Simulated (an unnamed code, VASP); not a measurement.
# Two plane-wave programs on NiO

```xyz
4
Lattice="2.0955 2.0955 4.1631 4.1631 2.0955 2.0955 2.0955 4.1631 2.0955" Properties=species:S:1:pos:R:3 pbc="T T T"
Ni    0.0000    0.0000    0.0000
Ni    4.1770    4.1770    4.1770
O     2.0885    2.0885    2.0885
O     6.2655    6.2655    6.2655
```

Alike in both runs: task single point; functional PBE; k mesh 8 × 8 × 8; collinear spin; Hubbard terms Ni d U = 5.0 eV.

```csv
,VASP,unnamed code
version,VASP 6.6.1,unnamed code
potentials or method,"VASP PAW PBE potentials, release 64 (Ni_sv_GW, O)","scalar-relativistic, plane waves, PAW"
plane-wave cutoff (eV),700,420
occupations,"gaussian, width 0.01 eV",fixed
valence electrons in the cell,48,48
```

```tsv
	VASP	unnamed code	unnamed code less VASP
gap on the k mesh at the Fermi level (eV)	3.20	3.07	-0.124
least direct gap on the mesh (eV)	3.83	3.50	-0.331
pressure (GPa)	11.7	13.9	+2.20
traceless stress, the component that is largest in VASP (GPa)	-0.72	-0.68	+0.038
net moment per atom (μB)	0.00	0.00	0.000
size of the moment on the site where the two differ most (μB)	1.69	1.62	-0.065
```

Site moments also hang on the region over which each program counts them. The programs project onto different local orbitals, so the same U acts differently, and such runs can settle in different states. The unnamed code's warnings: metallic iterate.

Run times:

- unnamed code: 2.1 s of wall time on 8 threads of an Arm Neoverse V2, started by `dft run input.yaml --threads 8 --pin off --max-ram 18432MiB --backend cpu --events-out ev --progress --plain --runs-dir out`.

Each run was timed once on a shared host, so it is rough. A run may also have computed things that aren't shown. The unnamed code was a development build. These times show the scale of the cost.
